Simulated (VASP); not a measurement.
# Hg (I4/mmm) in VASP: further runs, part 2 of 2

VASP 6.6.1.

### 3 Relaxation of cell and atoms, PBEsol

File INCAR:

```
SYSTEM = Hg
PREC     = Accurate       ! precision mode
ENCUT    = 600            ! plane-wave cutoff, eV
EDIFF    = 1E-6           ! SCF threshold, eV
ISMEAR   = 0              ! smearing method
SIGMA    = 0.1            ! smearing width, eV
LREAL    = .FALSE.        ! projectors in reciprocal space
LASPH    = .TRUE.         ! aspherical terms in the spheres
NELM     = 100            ! most SCF steps
ALGO     = Normal         ! electronic algorithm
ISIF     = 3              ! what is computed and relaxed
LWAVE    = .FALSE.        ! write WAVECAR
LCHARG   = .FALSE.        ! write CHGCAR
GGA      = PS             ! functional
IBRION   = 2              ! ionic algorithm
NSW      = 100            ! ionic steps
EDIFFG   = -0.005         ! ionic threshold
```

File KPOINTS:

```
Automatic mesh
0
G
  16 16 16
  0 0 0
```

File POSCAR:

```
Hg
1.0
   -1.8147931878      1.8147931878      1.8154054302
    1.8147931878     -1.8147931878      1.8154054302
    1.8147931878      1.8147931878     -1.8154054302
Hg
1
Direct
    0.5000000000      0.5000000000      0.0000000000
```

Potentials or basis: VASP PAW PBE potentials, release 64 (Hg).

Command:

```
$ cat potpaw_PBE.64/Hg/POTCAR > POTCAR
$ mpirun -np 1 vasp_std > vasp.out
```

Run time: 90 s. Hardware: 1 thread of AMD EPYC 9R45 (Zen 5), shared host; peak memory 0.22 GiB.

It converged, with:

```yaml
Free_energy: -0.5570 eV
Relaxed_volume: 24.14 Å³/atom
Relaxed_cell: a = 3.154 Å, b = 3.154 Å, c = 3.154 Å, α = 109.48°, β = 109.48°, γ = 109.46°
Space_group_after_relaxing_to_0.1_Å: Im-3m (No. 229)
Energy_gained_by_relaxing: 0.3 meV/atom
Ionic_steps: 3
Pressure_after_relaxing: 0.0 GPa
Band_gap_on_the_k_mesh: zero (bands 6 and 7 overlap by 4.37 eV)
```

The path:
```
step  energy change (eV)  largest force (eV/Å)  pressure (GPa)  volume (Å³)
   1              0.0000                0.0000            0.40        23.92
   2             -0.0003                0.0000            0.04        24.12
   3             -0.0003                0.0000            0.01        24.14
```

Final structure:
```cif
data_structure
_symmetry_space_group_name_H-M 'P 1'
_symmetry_Int_Tables_number 1
_cell_length_a 3.1536
_cell_length_b 3.1536
_cell_length_c 3.1536
_cell_angle_alpha 109.479
_cell_angle_beta 109.479
_cell_angle_gamma 109.455
_cell_volume 24.14
loop_
_atom_site_label
_atom_site_type_symbol
_atom_site_fract_x
_atom_site_fract_y
_atom_site_fract_z
_atom_site_occupancy
Hg1 Hg 0.50000 0.50000 0.00000 1
```

Levels at points of the mesh, in eV from the Fermi level:
```tsv
k point	band 3	band 4	band 5	band 6	band 7	band 8	band 9	band 10
(0.00, 0.00, 0.00)	-6.93	-6.93	-6.06	-6.06	15.12	15.13	15.13	16.05
(0.50, 0.00, 0.00)	-6.13	-6.02	-5.43	-1.27	-1.22	9.42	10.12	14.57
(0.50, 0.50, 0.00)	-6.13	-6.01	-5.43	-1.27	-1.22	9.42	10.11	14.56
(0.50, 0.50, 0.50)	-5.58	-5.58	-5.58	3.15	3.87	3.88	3.88	10.08
```

Caveat: the PAW data sets were made with another functional, which shifts forces and pressure a little; spin-orbit coupling is left out, which moves the levels of the heavy elements.

### 4 Single point, PBEsol

File INCAR:

```
PREC = Accurate
ENCUT = 520
EDIFF = 1E-6
ISMEAR = 0
SIGMA = 0.1
LREAL = False
LASPH = True
NELM = 100
ALGO = Normal
ISIF = 2
LWAVE = False
LCHARG = True
GGA = PS
LELF = True
LVHAR = True
NBANDS = 12
```

File KPOINTS:

```
regular mesh
0
Gamma
  16 16 16
```

POSCAR is that of step 3.

Command:

```
$ cat potpaw_PBE.64/Hg/POTCAR > POTCAR
$ mpirun -np 1 vasp_std > vasp.out
```

It took 36 s on 1 thread of AMD EPYC 9R45 (Zen 5), shared host; peak memory 0.19 GiB.

It converged, with:

```yaml
Free_energy: -0.5569 eV
Pressure: 0.3 GPa
Band_gap_on_the_k_mesh: zero (bands 6 and 7 overlap by 4.42 eV)
```

Levels at points of the mesh, in eV from the Fermi level:
| k point | band 4 | band 5 | band 6 | band 7 | band 8 | band 9 |
| --- | --- | --- | --- | --- | --- | --- |
| (0.00, 0.00, 0.00) | -6.95 | -6.07 | -6.07 | 15.16 | 15.16 | 15.16 |
| (0.50, 0.00, 0.00) | -6.03 | -5.43 | -1.30 | -1.19 | 9.48 | 10.15 |
| (0.50, 0.50, 0.00) | -6.03 | -5.43 | -1.30 | -1.19 | 9.48 | 10.14 |
| (0.50, 0.50, 0.50) | -5.59 | -5.59 | 3.23 | 3.88 | 3.88 | 3.88 |

Caveat: the PAW data sets were made with another functional, which shifts forces and pressure a little; spin-orbit coupling is left out, which moves the levels of the heavy elements.

### 5 Relaxation of cell and atoms, PBEsol

This run uses another cell than the first one, of 27.01 Å³/atom.

File INCAR:

```
PREC     = Accurate       # precision mode
ENCUT    = 600            # plane-wave cutoff, eV
EDIFF    = 1E-6           # SCF threshold, eV
ISMEAR   = 0              # smearing method
SIGMA    = 0.1            # smearing width, eV
LREAL    = False          # projectors in reciprocal space
LASPH    = True           # aspherical terms in the spheres
NELM     = 100            # most SCF steps
ALGO     = Normal         # electronic algorithm
ISIF     = 3              # what is computed and relaxed
LWAVE    = False          # write WAVECAR
LCHARG   = False          # write CHGCAR
GGA      = PS             # functional
IBRION   = 2              # ionic algorithm
NSW      = 100            # ionic steps
EDIFFG   = -0.005         # ionic threshold
```

KPOINTS is that of step 4.

File POSCAR:

```
Hg
1.0
   -1.8767364354      1.8767364354      1.9168448550
    1.8767364354     -1.8767364354      1.9168448550
    1.8767364354      1.8767364354     -1.9168448550
Hg
1
Direct
    0.5000000000      0.5000000000      0.0000000000
```

Command:

```
$ cat potpaw_PBE.64/Hg/POTCAR > POTCAR
$ mpirun -np 1 vasp_std > vasp.out
```

Run time: 5.1 min. Hardware: 1 thread of AMD EPYC 9R45 (Zen 5), shared host; peak memory 0.24 GiB.

It converged, with:

| Property | Result |
| --- | --- |
| Free energy | -0.5571 eV |
| Relaxed volume | 24.17 Å³/atom |
| Relaxed cell | a = 3.155 Å, b = 3.155 Å, c = 3.155 Å, α = 109.44°, β = 109.44°, γ = 109.53° |
| Space group after relaxing (to 0.1 Å) | Im-3m (No. 229) |
| Energy gained by relaxing | 27.1 meV/atom |
| Ionic steps | 12 |
| Pressure after relaxing | 0.0 GPa |
| Band gap on the k mesh | zero (bands 6 and 7 overlap by 4.37 eV) |

Step by step:
```tsv
step	energy change (eV)	largest force (eV/Å)	pressure (GPa)	volume (Å³)
1	0.0000	0.0000	-2.52	27.01
2	-0.0209	0.0000	-1.47	25.38
3	-0.0268	0.0000	0.02	24.18
4	-0.0267	0.0000	-0.07	24.24
5	-0.0268	0.0000	-0.06	24.23
6	-0.0269	0.0000	-0.08	24.21
7	-0.0271	0.0000	0.02	24.16
8	-0.0269	0.0000	0.18	24.07
9	-0.0271	0.0000	0.04	24.13
10	-0.0271	0.0000	0.07	24.13
11	-0.0271	0.0000	-0.16	24.26
12	-0.0271	0.0000	0.02	24.17
```

Final structure:
```xyz
1
Lattice="-1.8219 1.8219 1.8201 1.8219 -1.8219 1.8201 1.8219 1.8219 -1.8201" Properties=species:S:1:pos:R:3 pbc="T T T"
Hg    0.0000    0.0000    1.8201
```

Levels at points of the mesh, in eV from the Fermi level:
| k point | band 4 | band 5 | band 6 | band 7 | band 8 | band 9 |
| --- | --- | --- | --- | --- | --- | --- |
| (0.00, 0.00, 0.00) | -6.92 | -6.06 | -6.06 | 15.12 | 15.12 | 15.13 |
| (0.50, 0.00, 0.00) | -6.01 | -5.43 | -1.26 | -1.22 | 9.41 | 10.11 |
| (0.50, 0.50, 0.00) | -6.02 | -5.43 | -1.27 | -1.23 | 9.43 | 10.12 |
| (0.50, 0.50, 0.50) | -5.58 | -5.58 | 3.14 | 3.87 | 3.87 | 3.89 |

Caveat: the PAW data sets were made with another functional, which shifts forces and pressure a little; spin-orbit coupling is left out, which moves the levels of the heavy elements.

### 6 Single point, PBEsol

This run uses another cell than the first one, of 27.01 Å³/atom.

File INCAR:

```
PREC = Accurate
ENCUT = 520
EDIFF = 1E-6
ISMEAR = 0
SIGMA = 0.1
LREAL = False
LASPH = True
NELM = 100
ALGO = Normal
ISIF = 2
LWAVE = False
LCHARG = False
GGA = PS
NBANDS = 12
```

File KPOINTS:

```
Automatic mesh
0
Gamma
  6 6 6
```

POSCAR is that of step 5.

Potentials or basis: VASP PAW PBE potentials, release 64 (Hg).

Command:

```
$ cat potpaw_PBE.64/Hg/POTCAR > POTCAR
$ mpirun -np 1 vasp_std > vasp.out
```

It took 3.9 s on 1 thread of AMD EPYC 9R45 (Zen 5), shared host; peak memory 0.11 GiB.

The run converged. Its results:

| Quantity | Value |
| --- | --- |
| Free energy | -0.5378 eV |
| Pressure | -2.9 GPa |
| Band gap on the k mesh | zero (bands 6 and 7 overlap by 3.19 eV) |

Stress tensor (GPa, compression positive):
```
-3.12  0.00  0.00
 0.00 -3.12  0.00
 0.00  0.00 -2.48
```

Levels at points of the mesh, in eV from the Fermi level:
| k point | band 3 | band 4 | band 5 | band 6 | band 7 | band 8 | band 9 | band 10 |
| --- | --- | --- | --- | --- | --- | --- | --- | --- |
| (0.00, 0.00, 0.00) | -6.71 | -6.66 | -6.03 | -5.98 | 14.34 | 14.43 | 14.43 | 14.46 |
| (0.50, 0.00, 0.00) | -6.08 | -5.97 | -5.51 | -1.61 | -0.96 | 8.81 | 9.75 | 13.48 |
| (0.50, 0.50, 0.00) | -6.02 | -5.96 | -5.49 | -1.49 | -0.88 | 8.48 | 9.39 | 13.07 |
| (0.50, 0.50, 0.50) | -5.63 | -5.62 | -5.62 | 2.23 | 3.43 | 3.87 | 3.87 | 9.22 |

Caveat: the k points lie up to 0.39 Å⁻¹ apart, too coarse for converged energies and pressures of a metal; the PAW data sets were made with another functional, which shifts forces and pressure a little; spin-orbit coupling is left out, which moves the levels of the heavy elements.

### 7 The runs side by side

```tsv
task	cell	k mesh	cutoff (eV)	gap on the mesh (eV)	pressure (GPa)	relaxed volume (Å³/atom)
single point	a = 3.144 Å, angles 109.5°, 1 atom	16 × 16 × 16	520	none	0.3	-
relaxation of cell and atoms	relaxed from a = 3.144 Å, angles 109.5°, 1 atom	16 × 16 × 16	600	none	0.0	24.14
relaxation of cell and atoms	relaxed from a = 3.274 Å, angles 110.0, 110.0, 108.3°, 1 atom	16 × 16 × 16	600	none	0.0	24.17
single point	a = 3.274 Å, angles 110.0, 110.0, 108.3°, 1 atom	6 × 6 × 6	520	none	-2.9	-
```

Alike in all rows: level PBEsol; potentials or basis VASP PAW PBE potentials, release 64 (Hg); no spin polarisation; smearing gaussian 0.1 eV.

Caveats: some runs use coarse meshes; the PAW data sets were made with another functional, which shifts forces and pressure a little; spin-orbit coupling is left out, which moves the levels of the heavy elements.

Total energies depend on the potentials used, so only differences within one code and one set of settings carry meaning.
